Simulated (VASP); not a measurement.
MgO, 2 atoms in the cell. The structure is cubic, space group Fm-3m (No. 225). The conventional cell has a = 4.215 Å, b = 4.215 Å, c = 4.215 Å, α = 90.00°, β = 90.00°, γ = 90.00°. Mg (site symmetry m-3m) has 6 O at 2.11 Å within 2.8 Å. O (site symmetry m-3m) has 6 Mg at 2.11 Å within 2.8 Å. 

| Quantity | Value |
| --- | --- |
| Program | VASP 6.6.1 |
| Task | single point |
| Functional | PBE |
| Potentials or basis | VASP PAW PBE potentials, release 64 (Mg, O) |
| Cutoff | 600 eV |
| k mesh | 14 × 14 × 14 |
| Occupations | gaussian, width 0.02 eV |
| Spin | no spin polarisation |
| Dipole correction | no |
| Further INCAR settings | ALGO = Normal; EDIFF = 1e-06; NBANDS = 11 |

Potentials or basis: VASP PAW PBE potentials, release 64 (Mg, O).

Launch:

```sh
$ cat potpaw_PBE.64/Mg/POTCAR potpaw_PBE.64/O/POTCAR > POTCAR
$ mpirun -np 1 vasp_std > vasp.out
```

Hardware: 1 thread of Intel Xeon 8481C (shared host).

Problem. Estimate the wall time of this run.

Solution. Run time: 20 s on 1 thread of Intel Xeon 8481C (shared host), peak memory 0.16 GiB. Counts: scf iterations 12, k points 104.
